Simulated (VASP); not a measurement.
Wanted: the native input for a VASP 6.6.1 run.

| Quantity | Value |
| --- | --- |
| Task | single point |
| Functional | r2SCAN |
| Potentials or basis | VASP PAW PBE potentials, release 64 (Mn_pv, S) |
| Cutoff | 520 eV |
| k mesh | 9 × 9 × 9 |
| Occupations | fermi-dirac, width 0.05 eV |
| Spin | collinear spin, ferromagnetic start |
| Starting moments | [4.0, 0.0] μB |
| Dipole correction | no |
| Further INCAR settings | ALGO = Normal; EDIFF = 1e-06; NBANDS = 20 |

The system is MnS.

```
Mn S
1.0
     0.00000    2.56930    2.56930
     2.56930    0.00000    2.56930
     2.56930    2.56930    0.00000
Mn S
1 1
Direct
  0.00000 0.00000 0.00000
  0.50000 0.50000 0.50000
```

One way to write it, as run:

POSCAR

```
MnS
1.0
    0.0000000000      2.5692997390      2.5692997390
    2.5692997390      0.0000000000      2.5692997390
    2.5692997390      2.5692997390      0.0000000000
Mn S
1 1
Direct
    0.0000000000      0.0000000000      0.0000000000
    0.5000000000      0.5000000000      0.5000000000
```

INCAR.step1

```
SYSTEM = MnS
  PREC = Accurate
  ENCUT = 520
  ISMEAR = -1
  SIGMA = 0.05
  LREAL = .FALSE.
  LASPH = .TRUE.
  NELM = 150
  ISPIN = 2
  MAGMOM = 4 0
  LMAXMIX = 4
  NBANDS = 20
  GGA = PE
  ALGO = Normal
  EDIFF = 1E-4
  LWAVE = .TRUE.
  LCHARG = .FALSE.
```

INCAR.step2

```
SYSTEM = MnS
  PREC = Accurate
  ENCUT = 520
  EDIFF = 1E-6
  ISMEAR = -1
  SIGMA = 0.05
  LREAL = .FALSE.
  LASPH = .TRUE.
  NELM = 150
  ALGO = Normal
  ISIF = 2
  LWAVE = .FALSE.
  LCHARG = .FALSE.
  ISPIN = 2
  MAGMOM = 4 0
  LORBIT = 11
  LMAXMIX = 4
  METAGGA = R2SCAN
  LMIXTAU = .TRUE.
  NBANDS = 20
  ISTART = 1
```

KPOINTS

```
regular mesh
0
G
  9 9 9
  0 0 0
```

Potentials or basis: VASP PAW PBE potentials, release 64 (Mn_pv, S).

Command:

```sh
$ cat potpaw_PBE.64/Mn_pv/POTCAR potpaw_PBE.64/S/POTCAR > POTCAR
$ cp INCAR.step1 INCAR
$ mpirun -np 1 vasp_std > vasp.out
$ cp INCAR.step2 INCAR
$ mpirun -np 1 vasp_std > vasp.out
```

It gave:

The pressure is 3.5 GPa and the net moment is 4.92 μB per cell. The site moments are Mn +4.45; S +0.14 μB. The valence electrons inside the program's atomic spheres are Mn 11.32; S 3.80.

Caveat: the cell stands under pressure; the PAW data sets were made with another functional, which shifts forces and pressure a little; a cell with one magnetic atom can't hold antiferromagnetic order, which such compounds often take.

Run time: 3.7 min on 1 thread of Oxide Virtual Turin-like Processor (shared host), peak memory 0.17 GiB.
